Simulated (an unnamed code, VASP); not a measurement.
# One calculation of InGaAs2, two programs

```xyz
4
Lattice="4.1441 0.0000 0.0000 0.0000 4.1441 0.0000 0.0000 0.0000 5.9040" Properties=species:S:1:pos:R:3 pbc="T T T"
In    0.0000    0.0000    2.9520
Ga    2.0721    2.0721    0.0000
As    2.0721    0.0000    4.5444
As    0.0000    2.0721    1.3596
```

Alike in both runs: task single point; functional PBEsol; k mesh 12 × 12 × 10; occupations gaussian, width 0.1 eV; no spin polarisation.

|  | VASP | unnamed code |
| --- | --- | --- |
| version | VASP 6.6.1 | unnamed code |
| potentials or method | VASP PAW PBE potentials, release 64 (In_d, Ga_d, As), cutoff 520 eV | scalar-relativistic, plane waves, PAW |
| valence electrons in the cell | 36 | 56 |

The unnamed code gave:

```
gap on the k mesh at the Fermi level (eV) : none
pressure (GPa)                            : 0.0
```

Estimate VASP's values.

gap on the k mesh at the Fermi level (eV): none; pressure (GPa): 0.1.

VASP's potentials were made for PBE, not for PBEsol. A gap of «none» marks a metal or a gap that the smearing closes. VASP's potentials hold 36 valence electrons a cell and the unnamed code's 56, so a difference there can come from the potentials and not from the codes.

Time and hardware:

|  | VASP | unnamed code |
| --- | --- | --- |
| wall time | not given | 50 s |
| run on | 1 core | 1 thread |
| processor | Intel Xeon Platinum 8488C (Sapphire Rapids) | Intel Xeon Platinum 8259CL (Skylake/Cascade Lake) |
| launch command | `mpirun -np 1 vasp_std > vasp.out` | `dft run input.yaml --threads 1 --pin off --max-ram 2560MiB --backend cpu --events-out ev --progress --plain --runs-dir out` |

Each time is that of a single run on a shared host, so it is rough. A time includes anything else that the run computed. The unnamed code was a development build. These times show the scale of the cost.
